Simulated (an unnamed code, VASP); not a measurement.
One calculation of MoS2, two programs

```
S Mo
1.0
     3.15284    0.00000    0.00000
    -1.57642    2.73044    0.00000
     0.00000    0.00000   24.32000
S Mo
2 1
Direct
  0.66667 0.33333 0.31055
  0.66667 0.33333 0.43737
  0.33333 0.66667 0.37390
```

Alike in both runs: task single point; functional LDA; k mesh 12 × 12 × 1; occupations gaussian, width 0.04 eV; no spin polarisation.

```csv
,VASP,unnamed code
version,VASP 6.6.1,unnamed code
potentials or method,"VASP PAW LDA potentials, release 64 (S, Mo_sv), cutoff 400 eV","scalar-relativistic, plane waves, PAW"
valence electrons in the cell,26,26
```

The unnamed code gave:

- gap on the k mesh at the Fermi level (eV): 1.70
- least direct gap on the mesh (eV): 1.74
- rms of the force components (eV/Å): 0.021

Task: Which values does VASP return?

Result: gap on the k mesh at the Fermi level (eV): 1.71; least direct gap on the mesh (eV): 1.74; rms of the force components (eV/Å): 0.020.

The unnamed code warns that its potentials were made for another functional, while VASP's fit it. LDA's correlation is that of Perdew and Zunger in VASP and of Perdew and Wang (1992) in the unnamed code. The unnamed code's warnings: xc potential rough in thin density.

Run times:

- unnamed code: 4.3 s of wall time on 2 threads of an Intel Xeon Platinum 8488C (Sapphire Rapids), started by `dft run input.yaml --threads 2 --pin off --max-ram 5120MiB --backend cpu --events-out ev --progress --plain --runs-dir out`.

Each time is that of a single run on a shared host, so it is rough. A run may also have computed things that aren't shown. The unnamed code was a development build.
